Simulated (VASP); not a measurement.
Here is a VASP 6.6.1 calculation.

File INCAR:

```
SYSTEM = TiB2
PREC = Accurate
ENCUT = 500
EDIFF = 1E-6
ISMEAR = 1
SIGMA = 0.1
LREAL = .False.
LASPH = .True.
NELM = 120
ALGO = Normal
ISIF = 2
LWAVE = .False.
LCHARG = .True.
GGA = PE
LELF = .True.
LVHAR = .True.
NBANDS = 16
GGA_COMPAT = .False.
```

File KPOINTS:

```
regular mesh
0
Gamma
  15 15 12
  0 0 0
```

The input POSCAR:

```
TiB2
1.0
    3.0317523581      0.0000000289      0.0000000000
   -1.5158762041      2.6255745456      0.0000000000
    0.0000000000      0.0000000000      3.2241800803
Ti B
1 2
Direct
    0.0000000000      0.0000000000      0.0000000000
    0.3333333333      0.6666666667      0.5000000000
    0.6666666667      0.3333333333      0.5000000000
```

Potentials or basis: VASP PAW PBE potentials, release 64 (Ti_sv, B).

Command:

```sh
$ cat potpaw_PBE.64/Ti_sv/POTCAR potpaw_PBE.64/B/POTCAR > POTCAR
$ mpirun -np 1 vasp_std > vasp.out
```

Estimate the band gap on the k mesh.

zero (bands 9 and 10 overlap by 0.59 eV).

Estimate the pressure.

0.3 GPa.

Cost: the PBE single point behind this (3 atoms in its input) needed 52 s of wall time on one MPI rank of Intel Xeon (Emerald Rapids). The host was shared, so the time is rough.
